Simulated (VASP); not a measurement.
Input of a VASP 6.6.1 run:

The input INCAR:

```
  ALGO = Normal
  EDIFF = 1E-8
  ENCUT = 520
  GGA = PS
  IBRION = 8
  ISIF = 2
  ISMEAR = 0
  LASPH = T
  LCHARG = T
  LEPSILON = T
  LREAL = F
  LWAVE = F
  NELM = 100
  NSW = 1
  PREC = Accurate
  SIGMA = 0.01
```

KPOINTS

```
k-points
0
Gamma
  8 8 8
```

Contents of POSCAR:

```
HfO2
1.0
    0.0000000000      2.5125949983      2.5125949983
    2.5125949983      0.0000000000      2.5125949983
    2.5125949983      2.5125949983      0.0000000000
Hf O
1 2
Direct
    0.0000000000      0.0000000000      0.0000000000
    0.2500000000      0.2500000000      0.2500000000
    0.7500000000      0.7500000000      0.7500000000
```

Potentials or basis: VASP PAW PBE potentials, release 64 (Hf_pv, O).

Launch:

```console
$ cat potpaw_PBE.64/Hf_pv/POTCAR potpaw_PBE.64/O/POTCAR > POTCAR
$ mpirun -np 1 vasp_std > vasp.out
```

Problem. Estimate the electronic dielectric tensor (diagonal).

Solution. 5.32.

Problem. What does it give for the Born charges (mean of the diagonal)?

Solution. Hf +5.53; O -2.76 e.

Problem. What does it give for the highest phonon frequency at Γ, LO-TO splitting left out?

Solution. 587 cm⁻¹.

Born effective charge tensors (e):
atom 1, Hf
```
5.53 0.00 0.00
0.00 5.53 0.00
0.00 0.00 5.53
```
atom 2, O
```
-2.76  0.00  0.00
 0.00 -2.76  0.00
 0.00  0.00 -2.76
```
atom 3, O
```
-2.76  0.00  0.00
 0.00 -2.76  0.00
 0.00  0.00 -2.76
```

The PBEsol phonon run behind this needed 6.6 min of wall time on one MPI rank of AMD EPYC 7R43 (Zen 3). The host was shared, so the time is rough.
